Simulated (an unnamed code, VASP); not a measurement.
KCoF3: VASP beside the unnamed code

```
K Co F
1.0
     4.07100    0.00000    0.00000
     0.00000    4.07100    0.00000
     0.00000    0.00000    4.07100
K Co F
1 1 3
Direct
  0.00000 0.00000 0.00000
  0.50000 0.50000 0.50000
  0.00000 0.50000 0.50000
  0.50000 0.00000 0.50000
  0.50000 0.50000 0.00000
```

Alike in both runs: task single point; functional LDA; k mesh 5 × 5 × 5; occupations gaussian, width 0.05 eV; collinear spin; Hubbard terms Co d U = 3.0 eV.

|  | VASP | unnamed code |
| --- | --- | --- |
| version | VASP 6.6.1 | unnamed code |
| potentials or method | VASP PAW LDA potentials, release 64 (K_sv, Co, F) | scalar-relativistic, plane waves, PAW |
| plane-wave cutoff (eV) | 520 | 420 |
| valence electrons in the cell | 39 | 47 |

|  | VASP | unnamed code | unnamed code less VASP |
| --- | --- | --- | --- |
| pressure (GPa) | -7.7 | -5.3 | +2.34 |
| net moment per atom (μB) | 0.60 | 0.60 | 0.000 |
| size of the moment on the site where the two differ most (μB) | 2.75 | 2.60 | -0.154 |

LDA's correlation is that of Perdew and Zunger in VASP and of Perdew and Wang (1992) in the unnamed code. Site moments also hang on the region over which each program counts them. The programs project onto different local orbitals, so the same U acts differently, and such runs can settle in different states. VASP's potentials hold 39 valence electrons a cell and the unnamed code's 47, so a difference there can come from the potentials and not from the codes. The unnamed code's warnings: specified occupation not kept, symmetry narrowed by occupation matrices.

Cost of the runs:

- unnamed code: 44 s of wall time on 4 threads of an AMD EPYC 7B13 (Zen 3), started by `dft run input.yaml --threads 4 --pin off --max-ram 6144MiB --backend cpu --events-out ev --progress --plain --runs-dir out`.

Each time is that of a single run on a shared host, so it is rough. A time includes anything else that the run computed. The unnamed code was a development build.
